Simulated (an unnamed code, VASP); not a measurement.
# Mo2As: VASP beside the unnamed code

```xyz
3
Lattice="1.5201 0.8776 6.0002 -1.5201 0.8776 6.0002 0.0000 -1.7553 6.0002" Properties=species:S:1:pos:R:3 pbc="T T T"
Mo    0.0000    0.0000   13.9777
Mo    0.0000    0.0000    4.0230
As    0.0000    0.0000    0.0000
```

Alike in both runs: functional PBE; k mesh 6 × 6 × 6; occupations gaussian, width 0.1 eV; no spin polarisation.

The unnamed code relaxed the structure, and its values are those at the end. VASP's run is a single point on that final structure, the one shown.

|  | VASP | unnamed code |
| --- | --- | --- |
| version | VASP 6.6.1 | unnamed code |
| potentials or method | VASP PAW PBE potentials, release 64 (Mo_sv, As) | scalar-relativistic, plane waves, PAW |
| plane-wave cutoff (eV) | 520 | 420 |
| valence electrons in the cell | 33 | 43 |

|  | VASP | unnamed code | unnamed code less VASP |
| --- | --- | --- | --- |
| gap on the k mesh at the Fermi level (eV) | none | none | - |
| pressure (GPa) | 0.5 | 0.1 | -0.45 |
| rms of the force components (eV/Å) | 0.018 | 0.016 | -0.0025 |

A gap of «none» marks a metal or a gap that the smearing closes. With one functional, cell and mesh, what is left measures potentials, basis and numerics. VASP's potentials hold 33 valence electrons a cell and the unnamed code's 43, so a difference there can come from the potentials and not from the codes.

The k mesh is coarse, so the values compare programs but aren't converged.

How long it took:

|  | VASP | unnamed code |
| --- | --- | --- |
| wall time | not given | 24 s |
| run on | 1 core | 1 thread |
| processor | Intel Xeon 8259CL | Arm Neoverse V2 |
| launch command | `mpirun -np 1 vasp_std > vasp.out` | `dft run input.yaml --threads 1 --pin off --max-ram 2560MiB --backend cpu --events-out ev --progress --plain --runs-dir out` |

Each time is that of a single run on a shared host, so it is rough. The unnamed code's time covers its whole relaxation, of 10 steps. The unnamed code was a development build.
